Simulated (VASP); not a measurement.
# HCl (I4/mmm) in VASP: settings compared

Aim: see how the results for HCl move with the level of theory and the settings. Levels: HSE06, PBE0. Tasks: single point.

Program: VASP 6.6.1. These are calculated values, not measurements. Logs are shortened: lines on timing, memory, paths and dates and some standing lists are left out, and cuts for length are marked.

## Step 1: The cell of the first run

The structure is tetragonal, space group I4/mmm (No. 139). Conventional cell: a = 4.820 Å, b = 4.820 Å, c = 3.061 Å, α = 90.00°, β = 90.00°, γ = 90.00°. Within 2.0 Å of H (site symmetry 4/mmm) lie 2 Cl at 1.53 Å. Cl (site symmetry 4/mmm) has 2 H at 1.53 Å within 2.0 Å.

## Step 2: Single point, HSE06

The input, POSCAR:

```
HCl
1.0
    0.0000000000      3.4081899087      3.4083411696
    1.5304107814      0.0000000000      3.4083411696
    1.5304107814      3.4081899087      0.0000000000
H Cl
1 1
Direct
    0.0000000000      0.0000000000      0.0000000000
    0.5000000000      0.5000000000      0.5000000000
```

The input, INCAR.step1:

```
PREC = Accurate
ENCUT = 520
EDIFF = 1E-5
ISMEAR = 0
SIGMA = 0.01
LREAL = False
LASPH = True
NELM = 80
ALGO = Normal
ISIF = 2
LWAVE = True
LCHARG = False
GGA = PE
NBANDS = 11
```

The input, INCAR.step2:

```
PREC = Accurate
ENCUT = 520
EDIFF = 1E-7
ISMEAR = 0
SIGMA = 0.01
LREAL = False
LASPH = True
NELM = 80
ALGO = Normal
ISIF = 2
LWAVE = False
LCHARG = False
GGA = PE
LHFCALC = True
HFSCREEN = 0.2079
PRECFOCK = Normal
ISTART = 1
NBANDS = 11
```

The input, KPOINTS:

```
Automatic mesh
0
Gamma
  6 6 6
```

Potentials or basis: VASP PAW PBE potentials, release 64 (H, Cl).

Command:

```
$ cat potpaw_PBE.64/H/POTCAR potpaw_PBE.64/Cl/POTCAR > POTCAR
$ cp INCAR.step1 INCAR
$ mpirun -np 1 vasp_std > vasp.out
$ cp INCAR.step2 INCAR
$ mpirun -np 1 vasp_std > vasp.out
```

OUTCAR:

```text
PREC = Accurate
   ENCUT = 520
   EDIFF = 1E-7
   ISMEAR = 0
   LREAL = False
   LASPH = True
   NELM = 80
   ISIF = 2
   GGA = PE
   LHFCALC = True
   HFSCREEN = 0.2079
   PRECFOCK = Normal
   ISTART = 1

 ion  position               nearest neighbor table
   1  0.000  0.000  0.000-   2 1.53   2 1.53
   2  0.500  0.500  0.500-   1 1.53   1 1.53

  LATTYP: Found a face centered orthorhombic cell.
 ALAT       =     3.0608215628
 B/A-ratio  =     2.2269771947
 C/A-ratio  =     2.2270760315

  Lattice vectors:

 A1 = (   0.0000000000,   3.4081899087,   3.4083411696)
 A2 = (   1.5304107814,   0.0000000000,   3.4083411696)
 A3 = (   1.5304107814,   3.4081899087,   0.0000000000)

Analysis of symmetry for initial positions (statically):
=====================================================================
 Subroutine PRICEL returns:
 Original cell was already a primitive cell.

 Routine SETGRP: Setting up the symmetry group for a
 face centered orthorhombic supercell.

 Subroutine GETGRP returns: Found  8 space group operations
 (whereof  8 operations were pure point group operations)
 out of a pool of  8 trial point group operations.

The static configuration has the point symmetry D_2h.

Analysis of symmetry for dynamics (positions and initial velocities):
=====================================================================
 Subroutine PRICEL returns:
 Original cell was already a primitive cell.

 Routine SETGRP: Setting up the symmetry group for a
 face centered orthorhombic supercell.

 Subroutine GETGRP returns: Found  8 space group operations
 (whereof  8 operations were pure point group operations)
 out of a pool of  8 trial point group operations.

The dynamic configuration has the point symmetry D_2h.

 Subroutine INISYM returns: Found  8 space group operations
 (whereof  8 operations are pure point group operations),
 and found     1 'primitive' translations

----------------------------------------------------------------------------------------

                                     Primitive cell

  volume of cell :      35.5553

  direct lattice vectors                    reciprocal lattice vectors
     0.000000000  3.408189909  3.408341170    -0.326709669  0.146705440  0.146698929
     1.530410781  0.000000000  3.408341170     0.326709669 -0.146705440  0.146698929
     1.530410781  3.408189909  0.000000000     0.326709669  0.146705440 -0.146698929

  length of vectors
     4.820015351  3.736167380  3.736029391     0.387017144  0.387017144  0.387017144

  position of ions in fractional coordinates (direct lattice)
     0.000000000  0.000000000  0.000000000
     0.500000000  0.500000000  0.500000000

  ion indices of the primitive-cell ions
   primitive index   ion index
                 1           1
                 2           2

----------------------------------------------------------------------------------------

 KPOINTS: Automatic mesh

Automatic generation of k-mesh.
 Grid dimensions read from file:
 generate k-points for:    6    6    6

 Generating k-lattice:

  Cartesian coordinates                     Fractional coordinates (reciprocal lattice)
    -0.054451612  0.024450907  0.024449822     0.166666667 -0.000000000 -0.000000000
     0.054451612 -0.024450907  0.024449822     0.000000000  0.166666667  0.000000000
     0.054451612  0.024450907 -0.024449822    -0.000000000  0.000000000  0.166666667

  Length of vectors
     0.064502857  0.064502857  0.064502857

  Shift w.r.t. Gamma in fractional coordinates (k-lattice)
     0.000000000  0.000000000  0.000000000

 Subroutine IBZKPT returns following result:
 ===========================================

 Found     46 irreducible k-points:

 Following reciprocal coordinates:
            Coordinates               Weight
  0.000000  0.000000  0.000000      1.000000
  0.166667  0.000000  0.000000      8.000000
  0.333333  0.000000 -0.000000      8.000000
  0.500000  0.000000  0.000000      4.000000
  0.166667  0.166667  0.000000      2.000000
  0.333333  0.166667 -0.000000      8.000000
[... 16 lines left out ...]
 -0.166667  0.166667  0.166667      8.000000
  0.500000  0.333333  0.166667      4.000000
 [... further k-points ...]
   k-points           NKPTS =     46   k-points in BZ     NKDIM =    216   number of bands    NBANDS=     11
   number of dos      NEDOS =    301   number of ions     NIONS =      2
   total plane-waves  NPLWV =  28224
   dimension x,y,z NGX =    36 NGY =   28 NGZ =   28
   dimension x,y,z NGXF=    72 NGYF=   56 NGZF=   56
   ions per type =               1   1
   NGX,Y,Z   is equivalent  to a cutoff of  12.42, 12.46, 12.46 a.u.
   NGXF,Y,Z  is equivalent  to a cutoff of  24.83, 24.92, 24.92 a.u.
 SYSTEM =  unknown system
   PREC   = accura    normal or accurate (medium, high low for compatibility)
   ISTART =      1    job   : 0-new  1-cont  2-samecut
   ICHARG =      0    charge: 1-file 2-atom 10-const
   ISPIN  =      1    spin polarized calculation?
   LNONCOLLINEAR =      F non collinear calculations
   LSORBIT =      F    spin-orbit coupling
   LASPH  =      T    aspherical Exc in radial PAW
   ENCUT  =  520.0 eV  38.22 Ry    6.18 a.u.   8.96  6.95  6.95*2*pi/ulx,y,z
   NELM   =     80;   NELMIN=  2; NELMDL=  0     # of ELM steps
   EDIFF  = 0.1E-06   stopping-criterion for ELM
   LREAL  =      F    real-space projection
   EDIFFG = 0.1E-05   stopping-criterion for IOM
   NSW    =      0    number of steps for IOM
   IBRION =     -1    ionic relax: 0-MD 1-quasi-New 2-CG
   NFREE  =      0    steps in history (QN), initial steepest desc. (CG)
   ISIF   =      2    stress and relaxation
   ISYM   =      3    0-nonsym 1-usesym 2-fastsym
   POTIM  = 0.5000    time-step for ionic-motion
   TEBEG  =    0.0;   TEEND  =   0.0 temperature during run
   PSTRESS=    0.0 pullay stress
   NELECT =       8.0000    total number of electrons
   NUPDOWN=      -1.0000    fix difference up-down
   EMIN   =  10.00;   EMAX   =-10.00  energy-range for DOS
   EFERMI =   0.00;   METHOD = LEGACY
   ISMEAR =     0;   SIGMA  =   0.01  broadening in eV -4-tet -1-fermi 0-gaus
   EFERMI_NEDOS =   21; number of points for ismear=-14 and -15
   IALGO  =     38    algorithm
   IMIX   =      1    mixing-type and parameters
     AMIX     =   0.40;   BMIX     =  1.00
     AMIX_MAG =   1.60;   BMIX_MAG =  1.00
  volume/ion in A,a.u.               =      17.78       119.97
  Fermi-wavevector in a.u.,A,eV,Ry     =   0.995718  1.881635 13.489566  0.991455
  Thomas-Fermi vector in A             =   2.127758
   LORBIT       =      0    0 simple, 1 ext, 2 COOP (PROOUT), +10 PAW based schemes
   GGA     = PE    functional components
   LHFCALC =     T    Hartree Fock is set to
   PRECFOCK=normal    Normal, Fast or Accurate (Low or Medium for compatibility)
   ENCUT4O =  -1.0   cutoff for four orbital integrals eV
   NKREDX  =     1    reduce k-point grid by
   NKREDY  =     1    reduce k-point grid by
   NKREDZ  =     1    reduce k-point grid by
   AEXX    =    0.2500 exact exchange contribution
   HFSCREEN=    0.2079 screening length (either q_TF or 0.3 A-1)
   HFSCREENC=   0.2079 screening length for correlation (either q_TF or 0.3 A-1)
   ENCUTFOCK=  -1.0 apply spherical cutoff to Coloumb kernel
   IVDW    =     0    specifies the selected vdW correction
   LEPSILON=     F    determine dielectric tensor
   LRPA    =     F    only Hartree local field effects (RPA)
 non-spin polarized calculation
 Gauss-broadening in eV      SIGMA  =   0.01
  energy-cutoff  :      520.00
  volume of cell :       35.56
 maximum number of plane-waves:       970
  NGX = 28; NGY = 24; NGZ = 24

 number of electron       8.0000000 magnetization

 Free energy of the ion-electron system (eV)
  ---------------------------------------------------
  ext. energy  EPLUGINS =         0.00000000
  ---------------------------------------------------
  free energy    TOTEN  =        -6.84137820 eV

  energy without entropy =       -6.84137820  energy(sigma->0) =       -6.84137820

 E-fermi :  -2.8452     XC(G=0):  -6.2861

 val. band max:       -2.9930000573   @ k =   0.5000  -0.3333   0.1667
 cond. band min:       0.9398024859   @ k =   0.0000   0.5000   0.5000
 fundamental gap:      3.9328025432
 Fermi energy:        -2.8451761028

 k-point     1 :       0.0000    0.0000    0.0000
  band No.  band energies     occupation
      1     -18.9078      2.00000
      2      -3.2758      2.00000
      3      -3.2756      2.00000
      4      -3.0499      2.00000
      5       1.4898      0.00000
      6       5.5418      0.00000
      7       9.6146      0.00000
      8      15.3545      0.00000
      9      15.3548      0.00000
     10      16.4265      0.00000
     11      16.7359      0.00000

 k-point     2 :       0.1667    0.0000    0.0000
  band No.  band energies     occupation
      1     -18.5296      2.00000
      2      -5.9297      2.00000
      3      -3.3300      2.00000
      4      -3.2789      2.00000
      5       4.9488      0.00000
      6       6.4374      0.00000
      7      10.0624      0.00000
      8      12.2248      0.00000
      9      12.5895      0.00000
     10      15.5161      0.00000
     11      18.5979      0.00000

 k-point     3 :       0.3333    0.0000   -0.0000
  band No.  band energies     occupation
      1     -17.5595      2.00000
      2      -9.2997      2.00000
      3      -3.3636      2.00000
      4      -3.2601      2.00000
      5       7.2287      0.00000
      6       8.9468      0.00000
      7      10.5532      0.00000
      8      10.9623      0.00000
      9      13.5403      0.00000
     10      14.2349      0.00000
     11      16.5158      0.00000
[... 267 lines left out ...]
 k-point    23 :      -0.1667    0.1667    0.1667
  band No.  band energies     occupation
      1     -16.8717      2.00000
      2     -10.8135      2.00000
      3      -3.2876      2.00000
      4      -3.2604      2.00000
      5       7.9532      0.00000
      6       8.6736      0.00000
      7      10.2816      0.00000
      8      11.2515      0.00000
      9      13.8400      0.00000
     10      14.7541      0.00000
     11      18.7351      0.00000

 k-point    24 :       0.5000    0.3333    0.1667
  band No.  band energies     occupation
      1     -18.6572      2.00000
      2      -4.7778      2.00000
      3      -3.6479      2.00000
      4      -3.2034      2.00000
      5       1.2215      0.00000
      6       8.1675      0.00000
      7      10.6594      0.00000
      8      12.7578      0.00000
      9      15.2576      0.00000
     10      17.0210      0.00000
     11      17.9231      0.00000

 [... further k-points ...]

------------------------ aborting loop because EDIFF is reached ----------------------------------------

  FORCE on cell =-STRESS in cart. coord.  units (eV):
  Direction    XX          YY          ZZ          XY          YZ          ZX
  --------------------------------------------------------------------------------------
  -------------------------------------------------------------------------------------
  Total       -0.0499694      0.2854022      0.2852421      0.0000000      0.0000000      0.0000000
  in kB       -2.2516976     12.8606538     12.8534380      0.0000000      0.0000000      0.0000000
  external PRESSURE =       7.8207981 kB  Pullay stress =       0.0000000 kB

 VOLUME and BASIS-vectors are now :
 -----------------------------------------------------------------------------
  energy-cutoff  :      520.00
  volume of cell :       35.56
      direct lattice vectors                 reciprocal lattice vectors
     0.000000000  3.408189909  3.408341170    -0.326709669  0.146705440  0.146698929
     1.530410781  0.000000000  3.408341170     0.326709669 -0.146705440  0.146698929
     1.530410781  3.408189909  0.000000000     0.326709669  0.146705440 -0.146698929

 POSITION                                       TOTAL-FORCE (eV/Angst)
 -----------------------------------------------------------------------------------
      0.00000      0.00000      0.00000         0.000000      0.000000      0.000000
      1.53041      3.40819      3.40834        -0.000000     -0.000000      0.000000
 -----------------------------------------------------------------------------------
    total drift:                               -0.000000     -0.000000     -0.000000

  FREE ENERGIE OF THE ION-ELECTRON SYSTEM (eV)
  ---------------------------------------------------
  free  energy   TOTEN  =        -6.8413781966 eV

  energy  without entropy=       -6.8413781966  energy(sigma->0) =       -6.84137820
```

Run time: 68 min. Hardware: 1 thread of AMD EPYC 9755, shared host; peak memory 0.25 GiB.

Results:

```yaml
Free_energy: -6.8414 eV
Pressure: 0.8 GPa
Band_gap_on_the_k_mesh: 3.93 eV (least direct gap 4.30 eV)
```

Caveat: the PAW data sets were made with another functional, which shifts forces and pressure a little. A k mesh can miss the band edges.

## Step 3: Single point, PBE0

POSCAR is that of step 2.

The input, INCAR.step1:

```
ALGO = Normal
EDIFF = 1E-5
ENCUT = 520
GGA = PE
ISIF = 2
ISMEAR = 0
LASPH = True
LREAL = False
LWAVE = True
NBANDS = 11
NELM = 100
PREC = Accurate
SIGMA = 0.01
```

The input, INCAR.step2:

```
AEXX = 0.25
ALGO = Normal
EDIFF = 1E-6
ENCUT = 520
GGA = PE
ISIF = 2
ISMEAR = 0
ISTART = 1
LASPH = True
LCHARG = True
LELF = True
LHFCALC = True
LREAL = False
LVHAR = True
LWAVE = False
NBANDS = 11
NELM = 100
PREC = Accurate
PRECFOCK = Normal
SIGMA = 0.01
```

The input, KPOINTS:

```
k-points
0
Gamma
  6 6 6
```

Potentials or basis: VASP PAW PBE potentials, release 64 (H, Cl).

Command:

```
$ cat potpaw_PBE.64/H/POTCAR potpaw_PBE.64/Cl/POTCAR > POTCAR
$ cp INCAR.step1 INCAR
$ mpirun -np 1 vasp_std > vasp.out
$ cp INCAR.step2 INCAR
$ mpirun -np 1 vasp_std > vasp.out
```

It took 36 min on 1 thread of AMD EPYC 9755, shared host; peak memory 0.16 GiB.

The run converged. Its results:

- Free energy: -7.3379 eV
- Pressure: 0.7 GPa
- Band gap on the k mesh: 4.70 eV (least direct gap 5.04 eV)

Stress tensor (GPa, compression positive):
```
-0.31  0.00  0.00
 0.00  1.24  0.00
 0.00  0.00  1.24
```

Levels at points of the mesh, in eV from the valence-band top:
| k point | band 1 | band 2 | band 3 | band 4 | band 5 | band 6 | band 7 | band 8 |
| --- | --- | --- | --- | --- | --- | --- | --- | --- |
| (0.00, 0.00, 0.00) | -15.94 | -0.28 | -0.28 | -0.03 | 5.25 | 9.29 | 13.39 | 19.15 |
| (0.50, 0.00, 0.00) | -13.89 | -7.85 | -0.36 | -0.25 | 10.70 | 11.90 | 16.00 | 17.47 |
| (0.50, 0.50, 0.00) | -15.68 | -2.34 | -0.18 | -0.08 | 4.99 | 12.65 | 13.88 | 16.71 |
| (0.50, 0.00, 0.50) | -15.68 | -2.34 | -0.18 | -0.08 | 4.99 | 12.65 | 13.88 | 16.71 |
| (0.00, 0.50, 0.50) | -15.45 | -1.86 | -1.86 | -0.34 | 4.70 | 10.35 | 17.83 | 17.83 |

Caveat: the PAW data sets were made with another functional, which shifts forces and pressure a little. A k mesh can miss the band edges.
